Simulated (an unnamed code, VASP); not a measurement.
**Two plane-wave programs on Al2GaP3**

```xyz
6
Lattice="-1.9475 1.9475 8.2572 1.9475 -1.9475 8.2572 1.9475 1.9475 -8.2572" Properties=species:S:1:pos:R:3 pbc="T T T"
Al    0.0000    0.0000   11.0097
Al    0.0000    0.0000    5.5046
Ga    0.0000    0.0000    0.0000
P     1.9475    0.0000    6.8748
P     1.9475    0.0000    1.3823
P     0.0000    1.9475    4.1286
```

Alike in both runs: task relaxation of cell and atoms; functional PBE; k mesh 10 × 10 × 10; occupations gaussian, width 0.02 eV; no spin polarisation.

```csv
,VASP,unnamed code
version,VASP 6.6.1,unnamed code
potentials or method,"VASP PAW PBE potentials, release 64 (Al, Ga_d, P)","scalar-relativistic, plane waves, PAW"
plane-wave cutoff (eV),500,420
valence electrons in the cell,34,34
```

|  | VASP | unnamed code | unnamed code less VASP |
| --- | --- | --- | --- |
| gap on the k mesh at the Fermi level, each at its own relaxed structure (eV) | 1.64 | 1.64 | +0.001 |
| relaxed volume (Å³/atom) | 20.88 | 20.88 | 0.000 |
| relaxed length of the cell vector where the two differ most in proportion (Å) | 8.704 | 8.704 | 0.0000 |

Noted on VASP's run: the relaxation stopped at its first step, so nothing moved.

How long it took:

- unnamed code: 20 s of wall time on 4 threads of an Arm Neoverse V2, started by `dft run input.yaml --threads 4 --pin off --max-ram 8192MiB --backend cpu --events-out ev --progress --plain --runs-dir out`.

Each run was timed once on a host shared with other jobs, which can slow it. The unnamed code's time covers its whole relaxation, of 2 steps. The unnamed code was a development build.
